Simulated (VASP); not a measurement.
# Cs (R-3m) in VASP: a series of runs, part 2 of 2

VASP 6.6.1. The steps go on from the part before.

### Step 3. Electric field gradients, LDA (equal xy, yz and zx shear strains of +4 %)

The input, INCAR:

```
  ALGO = Normal
  EDIFF = 1E-8
  ENCUT = 520
  ISIF = 2
  ISMEAR = -1
  LASPH = T
  LCHARG = F
  LEFG = T
  LREAL = F
  LWAVE = F
  NBANDS = 10
  NELM = 80
  PREC = Accurate
  SIGMA = 0.08
```

The input, KPOINTS:

```
k-points
0
Gamma
  8 8 8
```

The input, POSCAR:

```
Cs
1.0
    0.1579334296      4.0273024548      4.0273024548
    4.0273024548      0.1579334296      4.0273024548
    4.0273024548      4.0273024548      0.1579334296
Cs
1
Direct
    0.0000000000      0.0000000000      0.0000000000
```

Potentials or basis: VASP PAW LDA potentials, release 64 (Cs_sv).

Command:

```
$ cat potpaw_LDA.64/Cs_sv/POTCAR > POTCAR
$ mpirun -np 1 vasp_std > vasp.out
```

OUTCAR:

```text
EDIFF = 1E-8
   ENCUT = 520
   ISIF = 2
   ISMEAR = -1
   LASPH = T
   LREAL = F
   NELM = 80
   PREC = Accurate

 ion  position               nearest neighbor table
   1  0.000  0.000  0.000-

  LATTYP: Found a trigonal (rhomboedric) cell.
 ALAT       =     5.6976550521
 COS(alpha) =     0.5388013830

  Lattice vectors:

 A1 = (   0.1579334296,   4.0273024548,   4.0273024548)
 A2 = (   4.0273024548,   0.1579334296,   4.0273024548)
 A3 = (   4.0273024548,   4.0273024548,   0.1579334296)

Analysis of symmetry for initial positions (statically):
=====================================================================
 Subroutine PRICEL returns:
 Original cell was already a primitive cell.

 Routine SETGRP: Setting up the symmetry group for a
 trigonal (rhombohedral) supercell.

 Subroutine GETGRP returns: Found 12 space group operations
 (whereof 12 operations were pure point group operations)
 out of a pool of 12 trial point group operations.

The static configuration has the point symmetry D_3d.

Analysis of symmetry for dynamics (positions and initial velocities):
=====================================================================
 Subroutine PRICEL returns:
 Original cell was already a primitive cell.

 Routine SETGRP: Setting up the symmetry group for a
 trigonal (rhombohedral) supercell.

 Subroutine GETGRP returns: Found 12 space group operations
 (whereof 12 operations were pure point group operations)
 out of a pool of 12 trial point group operations.

The dynamic configuration has the point symmetry D_3d.

 Subroutine INISYM returns: Found 12 space group operations
 (whereof 12 operations are pure point group operations),
 and found     1 'primitive' translations

[... 156 lines left out ...]
      9       3.4974      0.00000
     10       3.4974      0.00000
[... 287 lines left out ...]
 k-point    24 :       0.3750    0.1250    0.1250
  band No.  band energies     occupation
      1     -23.7313      2.00000
      2     -10.5467      2.00000
      3     -10.5069      2.00000
      4     -10.4866      2.00000
      5      -0.6021      1.99975
      6       1.6028      0.00000
      7       2.0822      0.00000
      8       2.7900      0.00000
      9       3.2528      0.00000
     10       3.8503      0.00000

 [... further k-points ...]

------------------------ aborting loop because EDIFF is reached ----------------------------------------

  FORCE on cell =-STRESS in cart. coord.  units (eV):
  Direction    XX          YY          ZZ          XY          YZ          ZX
  --------------------------------------------------------------------------------------
  -------------------------------------------------------------------------------------
  Total       -0.3032561     -0.3032561     -0.3032561     -0.0263007     -0.0263007     -0.0263007
  in kB       -3.9515034     -3.9515034     -3.9515034     -0.3427046     -0.3427046     -0.3427046
  external PRESSURE =      -3.9515034 kB  Pullay stress =       0.0000000 kB

 VOLUME and BASIS-vectors are now :
 -----------------------------------------------------------------------------
  energy-cutoff  :      520.00
  volume of cell :      122.96
      direct lattice vectors                 reciprocal lattice vectors
     0.157933430  4.027302455  4.027302455    -0.131705035  0.126735034  0.126735034
     4.027302455  0.157933430  4.027302455     0.126735034 -0.131705035  0.126735034
     4.027302455  4.027302455  0.157933430     0.126735034  0.126735034 -0.131705035

 POSITION                                       TOTAL-FORCE (eV/Angst)
 -----------------------------------------------------------------------------------
      0.00000      0.00000      0.00000         0.000000      0.000000     -0.000000
 -----------------------------------------------------------------------------------
    total drift:                                0.000000     -0.000000     -0.000000

  FREE ENERGIE OF THE ION-ELECTRON SYSTEM (eV)
  ---------------------------------------------------
  free  energy   TOTEN  =        -0.9641363604 eV

  energy  without entropy=       -0.9358048218  energy(sigma->0) =       -0.94997059

 Electric field gradients (V/A^2)
---------------------------------------------------------------------
 ion       V_xx      V_yy      V_zz      V_xy      V_xz      V_yz
---------------------------------------------------------------------
   1       0.000    -0.000     0.000    -0.903    -0.903    -0.903
---------------------------------------------------------------------

 Electric field gradients after diagonalization (V/A^2)
 (convention: |V_zz| > |V_xx| > |V_yy|)
----------------------------------------------------------------------
 ion       V_xx      V_yy      V_zz     asymmetry (V_yy - V_xx)/ V_zz
----------------------------------------------------------------------
   1       0.903     0.903    -1.807       0.000
----------------------------------------------------------------------

           NMR quadrupolar parameters

 Cq : quadrupolar parameter    Cq=e*Q*V_zz/h
 eta: asymmetry parameters     (V_yy - V_xx)/ V_zz
 Q  : nuclear electric quadrupole moment in mb (millibarn)
----------------------------------------------------------------------
 ion       Cq(MHz)       eta       Q (mb)
----------------------------------------------------------------------
   1      -0.004       0.000       1.000
----------------------------------------------------------------------
```

stdout:

```text
POSCAR found type information on POSCAR Cs
 POSCAR found :  1 types and       1 ions
 scaLAPACK will be used
 LDA part: xc-table for (Slater(with rela. corr.)+CA(PZ))
 , standard interpolation
 POSCAR, INCAR and KPOINTS ok, starting setup
 FFT: planning ... GRIDC
 FFT: planning ... GRID_SOFT
 FFT: planning ... GRID
 WAVECAR not read
 entering main loop
ion   1
```

Run time: 75 s. Hardware: 1 thread of Intel Xeon Platinum 8259CL at 2.50GHz (Skylake/Cascade Lake), shared host; peak memory 0.24 GiB.

Results:

```
Free energy                             : -0.9641 eV
Pressure                                : -0.4 GPa
Band gap on the k mesh                  : zero (an odd number of electrons rules out a gap without spin polarisation)
Largest electric field gradient by atom : Cs -1.8 V/Å²
```

Electric field gradients, principal values (V/Å²):
```tsv
atom	least	middle	greatest (by size)
1 Cs	0.903	0.903	-1.807
```

Caveat: the cell differs from its parent crystal (equal xy, yz and zx shear strains of +4 %); without QUAD_EFG the Cq values of the log hold for a quadrupole moment of 1 mb, not for the nuclei; spin-orbit coupling is left out, which moves the levels of the heavy elements.

### Step 4. Electric field gradients, PBE

The input, INCAR:

```
  PREC = Accurate
  ENCUT = 520
  EDIFF = 1E-8
  ISMEAR = -1
  SIGMA = 0.08
  LREAL = False
  LASPH = True
  NELM = 60
  ALGO = Normal
  ISIF = 2
  LWAVE = False
  LCHARG = False
  GGA = PE
  LEFG = True
  NBANDS = 10
```

The input, KPOINTS:

```
Automatic mesh
0
Gamma
  8 8 8
```

POSCAR is that of step 3.

Potentials or basis: VASP PAW PBE potentials, release 64 (Cs_sv).

Command:

```
$ cat potpaw_PBE.64/Cs_sv/POTCAR > POTCAR
$ mpirun -np 1 vasp_std > vasp.out
```

OUTCAR:

```text
PREC = Accurate
   ENCUT = 520
   EDIFF = 1E-8
   ISMEAR = -1
   LREAL = False
   LASPH = True
   NELM = 60
   ISIF = 2
   GGA = PE

 ion  position               nearest neighbor table
   1  0.000  0.000  0.000-

  LATTYP: Found a trigonal (rhomboedric) cell.
 ALAT       =     5.6976550521
 COS(alpha) =     0.5388013830

  Lattice vectors:

 A1 = (   0.1579334296,   4.0273024548,   4.0273024548)
 A2 = (   4.0273024548,   0.1579334296,   4.0273024548)
 A3 = (   4.0273024548,   4.0273024548,   0.1579334296)

Analysis of symmetry for initial positions (statically):
=====================================================================
 Subroutine PRICEL returns:
 Original cell was already a primitive cell.

 Routine SETGRP: Setting up the symmetry group for a
 trigonal (rhombohedral) supercell.
[... 493 lines left out ...]
  external PRESSURE =      -0.7962722 kB  Pullay stress =       0.0000000 kB

 VOLUME and BASIS-vectors are now :
 -----------------------------------------------------------------------------
  energy-cutoff  :      520.00
  volume of cell :      122.96
      direct lattice vectors                 reciprocal lattice vectors
     0.157933430  4.027302455  4.027302455    -0.131705035  0.126735034  0.126735034
     4.027302455  0.157933430  4.027302455     0.126735034 -0.131705035  0.126735034
     4.027302455  4.027302455  0.157933430     0.126735034  0.126735034 -0.131705035

 POSITION                                       TOTAL-FORCE (eV/Angst)
 -----------------------------------------------------------------------------------
      0.00000      0.00000      0.00000        -0.000000      0.000000      0.000000
 -----------------------------------------------------------------------------------
    total drift:                                0.000000      0.000000      0.000000

  FREE ENERGIE OF THE ION-ELECTRON SYSTEM (eV)
  ---------------------------------------------------
  free  energy   TOTEN  =        -0.8593197064 eV

  energy  without entropy=       -0.8308994864  energy(sigma->0) =       -0.84510960

 Electric field gradients (V/A^2)
---------------------------------------------------------------------
 ion       V_xx      V_yy      V_zz      V_xy      V_xz      V_yz
---------------------------------------------------------------------
   1      -0.000     0.000    -0.000    -1.441    -1.441    -1.441
---------------------------------------------------------------------

 Electric field gradients after diagonalization (V/A^2)
 (convention: |V_zz| > |V_xx| > |V_yy|)
----------------------------------------------------------------------
 ion       V_xx      V_yy      V_zz     asymmetry (V_yy - V_xx)/ V_zz
----------------------------------------------------------------------
   1       1.441     1.441    -2.882       0.000
----------------------------------------------------------------------

           NMR quadrupolar parameters

 Cq : quadrupolar parameter    Cq=e*Q*V_zz/h
 eta: asymmetry parameters     (V_yy - V_xx)/ V_zz
 Q  : nuclear electric quadrupole moment in mb (millibarn)
----------------------------------------------------------------------
 ion       Cq(MHz)       eta       Q (mb)
----------------------------------------------------------------------
   1      -0.007       0.000       1.000
----------------------------------------------------------------------
```

OSZICAR:

```text
N       E                     dE             d eps       ncg     rms          rms(c)
DAV:   1     0.539491558280E+02    0.53949E+02   -0.28220E+03  1300   0.613E+02
DAV:   2     0.469618020667E+01   -0.49253E+02   -0.47979E+02  1740   0.107E+02
DAV:   3    -0.770220978263E+00   -0.54664E+01   -0.54569E+01  1508   0.421E+01
DAV:   4    -0.857001501980E+00   -0.86781E-01   -0.86756E-01  1762   0.608E+00
DAV:   5    -0.857460678772E+00   -0.45918E-03   -0.45914E-03  1806   0.401E-01    0.125E-01
DAV:   6    -0.858185421761E+00   -0.72474E-03   -0.12148E-03  1714   0.169E-01    0.874E-02
DAV:   7    -0.859242807918E+00   -0.10574E-02   -0.33317E-03  1424   0.289E-01    0.336E-02
DAV:   8    -0.859318192644E+00   -0.75385E-04   -0.11060E-04  1532   0.655E-02    0.449E-03
DAV:   9    -0.859320080130E+00   -0.18875E-05   -0.49793E-06  2000   0.111E-02    0.331E-03
DAV:  10    -0.859319375473E+00    0.70466E-06   -0.13173E-06  1508   0.496E-03    0.861E-04
DAV:  11    -0.859319582697E+00   -0.20722E-06   -0.66965E-08  1582   0.157E-03    0.366E-04
DAV:  12    -0.859319711662E+00   -0.12896E-06   -0.18118E-08  1604   0.584E-04    0.721E-05
DAV:  13    -0.859319706381E+00    0.52809E-08   -0.69473E-10   898   0.124E-04
   1 F= -.85931971E+00 E0= -.84510960E+00  d E =-.284202E-01
```

Run time: 77 s. Hardware: 1 thread of Intel Xeon Platinum 8259CL at 2.50GHz (Skylake/Cascade Lake), shared host; peak memory 0.28 GiB.

Results:

| Property | Result |
| --- | --- |
| Free energy | -0.8593 eV |
| Pressure | -0.1 GPa |
| Band gap on the k mesh | zero (an odd number of electrons rules out a gap without spin polarisation) |
| Largest electric field gradient by atom | Cs -2.9 V/Å² |

Levels at points of the mesh, in eV from the Fermi level:
```
           k point  band 1  band 2  band 3  band 4  band 5  band 6  band 7  band 8  band 9  band 10
(0.00, 0.00, 0.00)  -23.88  -10.64  -10.63  -10.63   -1.60    2.20    2.52    2.52    3.46     3.46
(0.50, 0.00, 0.00)  -23.88  -10.75  -10.65  -10.65    0.04    0.77    2.11    2.41    3.95     4.32
(0.50, 0.50, 0.00)  -23.88  -10.74  -10.68  -10.67    0.33    1.08    1.35    3.66    3.99     4.03
(0.50, 0.50, 0.50)  -23.88  -10.73  -10.64  -10.64   -0.11    0.58    2.38    2.38    4.13     4.14
```

Electric field gradients, principal values (V/Å²):
| atom | least | middle | greatest (by size) |
| --- | --- | --- | --- |
| 1 Cs | 1.441 | 1.441 | -2.882 |

Caveat: without QUAD_EFG the Cq values of the log hold for a quadrupole moment of 1 mb, not for the nuclei; spin-orbit coupling is left out, which moves the levels of the heavy elements.
